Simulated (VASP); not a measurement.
SnC4:

```
CELL_PARAMETERS angstrom
0.00000 3.55051 3.55051
3.55051 0.00000 3.55051
3.55051 3.55051 0.00000
ATOMIC_POSITIONS crystal
Sn 0.50000 0.50000 0.50000
C 0.91099 0.91099 0.91099
C 0.91099 0.91099 0.26702
C 0.91099 0.26702 0.91099
C 0.26702 0.91099 0.91099
```

The cell was generated, and may not be a known phase.

| Property | Result |
| --- | --- |
| Program | VASP 6.6.1 |
| Task | relaxation of cell and atoms |
| Functional | PBE |
| Potentials or basis | VASP PAW PBE potentials, release 64 (Sn_d, C) |
| Cutoff | 600 eV |
| k mesh | 4 × 4 × 4 |
| Occupations | gaussian, width 0.2 eV |
| Spin | no spin polarisation |

At the start: pressure -19.1 GPa; volume 17.90 Å³/atom.

**Question.** How do energy, volume and symmetry change on relaxing?

**Answer.** Over 12 steps the energy falls by 489.4 meV/atom and the volume is 11.70 Å³/atom (-34.6 %); space group F-43m (No. 216, to 0.1 Å) before and after.

The path:
```
step  energy change (eV)  largest force (eV/Å)  pressure (GPa)  volume (Å³)
   1              0.0000                3.6173          -19.06        89.52
   2              0.4909               13.3461           33.04        64.66
   3             -1.9825                0.5003           -5.34        75.00
   4             -1.9871                0.7060           -4.67        74.67
   5             -1.9884                0.8860           -4.08        74.39
   6             -2.1906                0.4444           -4.24        69.71
   7             -2.4082                0.8525           -0.35        56.91
   8             -2.4243                0.1806           -2.89        61.33
   9             -2.4365                0.3657           -2.30        59.84
  10             -2.4373                0.4114           -2.14        59.51
  11             -2.3799                1.1391            6.41        56.02
  12             -2.4471                0.0218           -0.01        58.51
```

Final structure:
```
Sn C
1.0
     0.00000    3.08122    3.08122
     3.08122    0.00000    3.08122
     3.08122    3.08122    0.00000
Sn C
1 4
Direct
  0.50000 0.50000 0.50000
  0.90987 0.90987 0.90987
  0.90987 0.90987 0.27038
  0.90987 0.27038 0.90987
  0.27038 0.90987 0.90987
```

Caveat: the k points lie up to 0.44 Å⁻¹ apart in the final cell, too coarse for converged energies and pressures of a metal; the volume moved by over 15 % at a fixed basis, so the end points are rough.

Cost: the PBE cell relaxation behind this (5 atoms in its input) needed 3.6 min of wall time on one MPI rank of Intel Xeon 8481C. Launch command: `mpirun -np 1 vasp_std > vasp.out`. The host was shared with other jobs, which can slow a run.
